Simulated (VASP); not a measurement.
# HfRh3: single point with LDA

HfRh3:

```
Hf Rh
1.0
     3.91100    0.00000    0.00000
     0.00000    3.91100    0.00000
     0.00000    0.00000    3.91100
Hf Rh
1 3
Direct
  0.99933 0.00074 0.99922
  0.99910 0.50191 0.49813
  0.50000 0.00000 0.50000
  0.50017 0.49984 0.00014
```

```yaml
Program: VASP 6.6.1
Task: single point
Functional: LDA
Potentials_or_basis: VASP PAW LDA potentials, release 64 (Hf_pv, Rh_pv)
Cutoff: 500 eV
k_mesh: 4 × 4 × 4
Occupations: methfessel-paxton, width 0.1 eV
Spin: no spin polarisation
```

The pressure is -9.0 GPa. The largest force is 0.085 eV/Å and the band gap on the k mesh is zero (an odd number of electrons rules out a gap without spin polarisation).

Forces on the atoms (eV/Å):
```
Hf   0.022  0.004 -0.004
Rh   0.031 -0.056  0.056
Rh  -0.024  0.028 -0.017
Rh  -0.030  0.024 -0.035
```

Levels at points of the mesh, in eV from the Fermi level:
```csv
k point,band 24,band 25,band 26,band 27,band 28,band 29,band 30,band 31,band 32,band 33
"(0.00, 0.00, 0.00)",-0.24,0.65,1.11,1.11,1.11,3.73,3.73,3.73,4.23,4.23
"(0.50, 0.00, 0.00)",-1.19,-1.10,-1.10,-1.00,0.01,1.11,1.98,1.98,3.16,3.30
"(0.00, 0.50, 0.00)",-1.19,-1.10,-1.10,-1.00,0.01,1.11,1.98,1.98,3.16,3.30
"(0.00, 0.00, 0.50)",-1.19,-1.10,-1.10,-1.00,0.01,1.11,1.98,1.98,3.16,3.30
"(0.50, 0.50, 0.00)",-1.60,-1.44,-1.44,-1.37,-0.88,-0.76,2.73,2.73,3.17,3.17
"(0.00, 0.50, 0.50)",-1.60,-1.44,-1.44,-1.37,-0.88,-0.76,2.73,2.73,3.17,3.17
"(0.50, 0.00, 0.50)",-1.60,-1.44,-1.44,-1.37,-0.88,-0.76,2.73,2.73,3.17,3.17
"(0.50, 0.50, 0.50)",-1.63,0.71,0.71,0.71,0.88,1.53,1.53,1.53,3.56,3.56
```

It took 2.3 min on 1 thread of Intel Xeon 8481C, with other jobs on the host, peak memory 0.19 GiB.

Caveat: the k points lie up to 0.40 Å⁻¹ apart, too coarse for converged energies and pressures of a metal; spin-orbit coupling is left out, which moves the levels of the heavy elements.
